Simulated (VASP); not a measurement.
# Al3C in VASP: single point with PBE

Aim: the single point of Al3C with PBE.

Everything below comes from runs of VASP 6.6.1. Logs are shortened: lines on timing, memory, paths and dates and some standing lists are left out, and cuts for length are marked.

## 1. The cell of the first run

The cell holds a slab with vacuum, 4 atoms: a = 2.857 Å, b = 2.857 Å, c = 19.675 Å, α = 90.00°, β = 90.00°, γ = 90.00°.

## 2. Single point, PBE

The input, INCAR:

```
PREC = Accurate
ENCUT = 520
EDIFF = 1E-6
ISMEAR = 0
SIGMA = 0.1
LREAL = F
LASPH = T
NELM = 120
ALGO = Normal
ISIF = 2
LWAVE = F
LCHARG = T
LDIPOL = T
IDIPOL = 3
DIPOL = 0.5 0.5 0.356
GGA = PE
LELF = T
LVHAR = T
LVACPOTAV = T
NBANDS = 14
GGA_COMPAT = F
NELMDL = -8
```

The input, KPOINTS:

```
Automatic mesh
0
Gamma
  9 9 1
```

The input, POSCAR:

```
Al3C
1.0
    2.8567582918      0.0000000000      0.0000000000
    0.0000000000      2.8567582918      0.0000000000
    0.0000000000      0.0000000000     19.6746954317
Al C
3 1
Direct
    0.5000000000      0.5000000000      0.2033068321
    0.0000000000      0.0000000000      0.3092728609
    0.5000000000      0.5000000000      0.4154928578
    0.6666666667      0.8333333333      0.4964404318
```

Potentials or basis: VASP PAW PBE potentials, release 64 (Al, C).

On the command line:

```bash
$ cat potpaw_PBE.64/Al/POTCAR potpaw_PBE.64/C/POTCAR > POTCAR
$ mpirun -np 1 vasp_std > vasp.out
```

OUTCAR:

```text
PREC = Accurate
   ENCUT = 520
   EDIFF = 1E-6
   ISMEAR = 0
   LREAL = F
   LASPH = T
   NELM = 120
   ISIF = 2
   GGA = PE
   NELMDL = -8

 ion  position               nearest neighbor table
   1  0.500  0.500  0.203-   2 2.90   2 2.90   2 2.90   2 2.90
   2  0.000  0.000  0.309-   1 2.90   1 2.90   1 2.90   1 2.90   3 2.91   3 2.91   3 2.91   3 2.91

   3  0.500  0.500  0.415-   4 1.92   4 2.53   2 2.91   2 2.91   2 2.91   2 2.91
   4  0.667  0.833  0.496-   3 1.92   3 2.53

  LATTYP: Found a simple tetragonal cell.
 ALAT       =     2.8567582918
 C/A-ratio  =     6.8870703861

  Lattice vectors:

 A1 = (   2.8567582918,   0.0000000000,   0.0000000000)
 A2 = (   0.0000000000,   2.8567582918,   0.0000000000)
 A3 = (   0.0000000000,   0.0000000000,  19.6746954317)

Analysis of symmetry for initial positions (statically):
=====================================================================
 Subroutine PRICEL returns:
 Original cell was already a primitive cell.

 Routine SETGRP: Setting up the symmetry group for a
 simple tetragonal supercell.

 Subroutine GETGRP returns: Found  1 space group operations
 (whereof  1 operations were pure point group operations)
 out of a pool of 16 trial point group operations.

The static configuration has the point symmetry C_1 .

Analysis of symmetry for dynamics (positions and initial velocities):
=====================================================================
 Subroutine PRICEL returns:
 Original cell was already a primitive cell.

 Routine SETGRP: Setting up the symmetry group for a
 simple tetragonal supercell.

 Subroutine GETGRP returns: Found  1 space group operations
 (whereof  1 operations were pure point group operations)
 out of a pool of 16 trial point group operations.

The dynamic configuration has the point symmetry C_1 .

 Subroutine INISYM returns: Found  1 space group operations
 (whereof  1 operations are pure point group operations),
 and found     1 'primitive' translations

----------------------------------------------------------------------------------------

                                     Primitive cell

  volume of cell :     160.5665

  direct lattice vectors                    reciprocal lattice vectors
     2.856758292  0.000000000  0.000000000     0.350047116  0.000000000  0.000000000
     0.000000000  2.856758292  0.000000000     0.000000000  0.350047116  0.000000000
     0.000000000  0.000000000 19.674695432     0.000000000  0.000000000  0.050826708

  length of vectors
[... 105 lines left out ...]
     AMIX     =   0.40;   BMIX     =  1.00
     AMIX_MAG =   1.60;   BMIX_MAG =  1.00
  volume/ion in A,a.u.               =      40.14       270.89
  Fermi-wavevector in a.u.,A,eV,Ry     =   0.708224  1.338350  6.824437  0.501582
  Thomas-Fermi vector in A             =   1.794483
   LORBIT       =      0    0 simple, 1 ext, 2 COOP (PROOUT), +10 PAW based schemes
   GGA     = PE    functional components
   LHFCALC =     F    Hartree Fock is set to
   AEXX    =    0.0000 exact exchange contribution
   IVDW    =     0    specifies the selected vdW correction
   LEPSILON=     F    determine dielectric tensor
   LRPA    =     F    only Hartree local field effects (RPA)
 non-spin polarized calculation
 Gauss-broadening in eV      SIGMA  =   0.10
  energy-cutoff  :      520.00
  volume of cell :      160.57
 maximum number of plane-waves:      4361
 NGX is ok and might be reduce to    24

 number of electron      13.0000000 magnetization

 dipolmoment           0.000000      0.000000      0.131695 electrons x Angstroem

 Free energy of the ion-electron system (eV)
  ---------------------------------------------------
  ext. energy  EPLUGINS =         0.00000000
  ---------------------------------------------------
  free energy    TOTEN  =       -15.10570174 eV

  energy without entropy =      -15.09649679  energy(sigma->0) =      -15.10109926

 E-fermi :  -1.0570     XC(G=0):  -4.7719

 val. band max:       -1.0806086150   @ k =   0.3333   0.2222   0.0000
 cond. band min:      -1.0411822140   @ k =  -0.4444   0.4444   0.0000
 fundamental gap:      0.0394264010
 Fermi energy:        -1.0570003770

 k-point     1 :       0.0000    0.0000    0.0000
  band No.  band energies     occupation
      1     -12.3711      2.00000
      2     -10.8516      2.00000
      3      -8.3628      2.00000
      4      -4.9883      2.00000
      5      -2.4455      2.00000
      6       0.4254      0.00000
      7       1.0939      0.00000
      8       1.2782      0.00000
      9       2.9563      0.00000
     10       4.3856      0.00000
     11       5.2558      0.00000
     12       5.4630      0.00000
     13       5.4931      0.00000
     14       5.7870      0.00000
[... 377 lines left out ...]
      1     -11.0981      2.00000
      2      -9.1812      2.00000
      3      -6.7468      2.00000
      4      -3.4703      2.00000
      5      -1.6979      2.00000
      6      -1.3059      1.99957
      7      -0.8980      0.02449
      8      -0.1531      0.00000
      9       1.1236      0.00000
     10       1.9887      0.00000
     11       2.3040      0.00000
     12       3.5155      0.00000
     13       4.6558      0.00000
     14       5.3071      0.00000

 [... further k-points ...]

------------------------ aborting loop because EDIFF is reached ----------------------------------------

  FORCE on cell =-STRESS in cart. coord.  units (eV):
  Direction    XX          YY          ZZ          XY          YZ          ZX
  --------------------------------------------------------------------------------------
  -------------------------------------------------------------------------------------
  Total       -3.1257806     -3.2237720      0.2611822      0.8805591      1.6790878      0.5674877
  in kB      -31.1899060    -32.1676913      2.6061480      8.7864627     16.7544033      5.6625501
  external PRESSURE =     -20.2504831 kB  Pullay stress =       0.0000000 kB

 VOLUME and BASIS-vectors are now :
 -----------------------------------------------------------------------------
  energy-cutoff  :      520.00
  volume of cell :      160.57
      direct lattice vectors                 reciprocal lattice vectors
     2.856758292  0.000000000  0.000000000     0.350047116  0.000000000  0.000000000
     0.000000000  2.856758292  0.000000000     0.000000000  0.350047116  0.000000000
     0.000000000  0.000000000 19.674695432     0.000000000  0.000000000  0.050826708

 POSITION                                       TOTAL-FORCE (eV/Angst)
 -----------------------------------------------------------------------------------
      1.42838      1.42838      4.00000         0.009993      0.025532     -0.087256
      0.00000      0.00000      6.08485         0.063330      0.047034      0.052857
      1.42838      1.42838      8.17470        -0.538889     -1.255468      0.031253
      1.90451      2.38063      9.76731         0.465566      1.182902      0.003146
 -----------------------------------------------------------------------------------
    total drift:                               -0.000101     -0.000082     -0.000058

  FREE ENERGIE OF THE ION-ELECTRON SYSTEM (eV)
  ---------------------------------------------------
  free  energy   TOTEN  =       -15.1057017384 eV

  energy  without entropy=      -15.0964967902  energy(sigma->0) =      -15.10109926

 vacuum level on the upper side and lower side of the slab         6.236         3.316
```

OSZICAR:

```text
N       E                     dE             d eps       ncg     rms          rms(c)
DAV:   1     0.387132412951E+02    0.38713E+02   -0.41761E+03  1148   0.647E+02
DAV:   2    -0.110174136001E+02   -0.49731E+02   -0.46197E+02  1652   0.113E+02
DAV:   3    -0.159179466962E+02   -0.49005E+01   -0.46527E+01  1564   0.322E+01
[... 18 lines left out ...]
DAV:  22    -0.151056639761E+02   -0.99747E-05   -0.23795E-06  1338   0.524E-03    0.251E-03
DAV:  23    -0.151056876168E+02   -0.23641E-04   -0.20190E-06  1206   0.450E-03    0.165E-03
DAV:  24    -0.151056968439E+02   -0.92271E-05   -0.60953E-07  1186   0.263E-03    0.787E-04
DAV:  25    -0.151057009804E+02   -0.41365E-05   -0.35158E-07  1012   0.203E-03    0.220E-04
DAV:  26    -0.151057017384E+02   -0.75805E-06   -0.63990E-08  1110   0.107E-03
   1 F= -.15105702E+02 E0= -.15101099E+02  d E =-.920495E-02
```

It took 2.3 min on 1 thread of Intel Xeon 8481C, shared host; peak memory 0.3 GiB.

What came out:

| Quantity | Value |
| --- | --- |
| Free energy | -15.1057 eV |
| Largest force | 1.367 eV/Å |
| Band gap on the k mesh | zero (an odd number of electrons rules out a gap without spin polarisation) |

Forces in eV/Å, atoms in the order of the input:
```
Al   0.010  0.026 -0.087
Al   0.063  0.047  0.053
Al  -0.539 -1.255  0.031
C    0.466  1.183  0.003
```

Levels at points of the mesh, in eV from the Fermi level:
```tsv
k point	band 3	band 4	band 5	band 6	band 7	band 8	band 9	band 10	band 11	band 12
(0.00, 0.00, 0.00)	-7.31	-3.93	-1.39	1.48	2.15	2.34	4.01	5.44	6.31	6.52
```

The gap in the log of VASP goes by the Fermi energy; the results here count the filled bands.